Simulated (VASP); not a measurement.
Here is a VASP 6.6.1 calculation.

The input INCAR:

```
  PREC = Accurate
  ENCUT = 520
  EDIFF = 1E-6
  ISMEAR = 0
  SIGMA = 0.05
  LREAL = F
  LASPH = T
  NELM = 100
  ALGO = Normal
  ISIF = 2
  LWAVE = F
  LCHARG = F
  GGA = PE
  NBANDS = 16
```

The input KPOINTS:

```
regular mesh
0
Gamma
  9 9 9
```

POSCAR

```
Mg2NCl
1.0
    1.6606666161      0.9587863178      6.0029770000
   -1.6606666161      0.9587863178      6.0029770000
    0.0000000000     -1.9175726357      6.0029770000
Mg N Cl
2 1 1
Direct
    0.2228150000      0.2228150000      0.2228150000
    0.7771850000      0.7771850000      0.7771850000
    0.5000000000      0.5000000000      0.5000000000
    0.0562408503     -0.0161239667     -0.0161239667
```

Potentials or basis: VASP PAW PBE potentials, release 64 (Mg, N, Cl).

The run is started by

```bash
$ cat potpaw_PBE.64/Mg/POTCAR potpaw_PBE.64/N/POTCAR potpaw_PBE.64/Cl/POTCAR > POTCAR
$ mpirun -np 1 vasp_std > vasp.out
```

What does it give for the largest force?

0.500 eV/Å.

Estimate the band gap on the k mesh.

2.17 eV, direct.

Stress tensor (GPa, compression positive):
```
 0.02  0.14  0.43
 0.14 -0.15  0.25
 0.43  0.25  0.47
```

Caveat: the cell differs from its parent crystal (all Cl atoms moved -0.200 Å, as atom 4 towards its neighbour atom 1 (Mg) at 2.764 Å). A k mesh can miss the band edges.

Time and hardware: the PBE single point behind this (4 atoms in its input) took 10 min (wall time) on one MPI rank of Intel Xeon Platinum 8488C (Sapphire Rapids). The host was shared with other jobs, which can slow a run.
